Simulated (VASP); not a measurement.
LaTi:

```xyz
2
Lattice="3.9214 0.0000 0.0000 0.0000 3.9214 0.0000 0.0000 0.0000 3.9214" Properties=species:S:1:pos:R:3 pbc="T T T"
Ti    1.9607    1.9607    1.9607
La    0.0000    0.0000    0.0000
```

```yaml
Program: VASP 6.6.1
Task: relaxation of cell and atoms
Functional: LDA
Potentials_or_basis: VASP PAW LDA potentials, release 64 (Ti_sv, La)
Cutoff: 500 eV
k_mesh: 5 × 5 × 5
Occupations: fermi-dirac, width 0.1 eV
Spin: no spin polarisation
```

At the start: pressure -9.6 GPa; volume 30.15 Å³/atom.

Q: Where does the relaxation end?

A: Over 15 steps the energy falls by 245.9 meV/atom and the volume is 23.41 Å³/atom (-22.4 %); space group Pm-3m (No. 221, to 0.1 Å) before and after.

The path:
```
step  energy change (eV)  largest force (eV/Å)  pressure (GPa)  volume (Å³)
   1              0.0000                0.0000           -9.56        60.30
   2             -0.4889                0.0000            1.09        45.93
   3             -0.4917                0.0000            0.07        46.71
   4             -0.4916                0.0000           -0.24        46.96
   5             -0.4916                0.0000           -0.23        46.96
   6             -0.4916                0.0000           -0.21        46.94
   7             -0.4916                0.0000           -0.21        46.94
   8             -0.4916                0.0000           -0.21        46.94
   9             -0.4916                0.0000           -0.21        46.94
  10             -0.4916                0.0000           -0.21        46.94
  11             -0.4916                0.0000           -0.20        46.94
  12             -0.4916                0.0000           -0.20        46.93
  13             -0.4916                0.0000           -0.17        46.91
  14             -0.4917                0.0000           -0.13        46.88
  15             -0.4917                0.0000           -0.05        46.82
```

Final structure:
```cif
data_structure
_symmetry_space_group_name_H-M 'P 1'
_symmetry_Int_Tables_number 1
_cell_length_a 3.6042
_cell_length_b 3.6042
_cell_length_c 3.6042
_cell_angle_alpha 90.000
_cell_angle_beta 90.000
_cell_angle_gamma 90.000
_cell_volume 46.82
loop_
_atom_site_label
_atom_site_type_symbol
_atom_site_fract_x
_atom_site_fract_y
_atom_site_fract_z
_atom_site_occupancy
Ti1 Ti 0.50000 0.50000 0.50000 1
La1 La 0.00000 0.00000 0.00000 1
```

Caveat: the volume moved by over 15 % at a fixed basis, so the end points are rough.

Run time: the LDA cell relaxation behind this (2 atoms in its input) needed 71 s on one MPI rank of Intel Xeon (Emerald Rapids). Launch command: `mpirun -np 1 vasp_std > vasp.out`. The host was shared with other jobs.
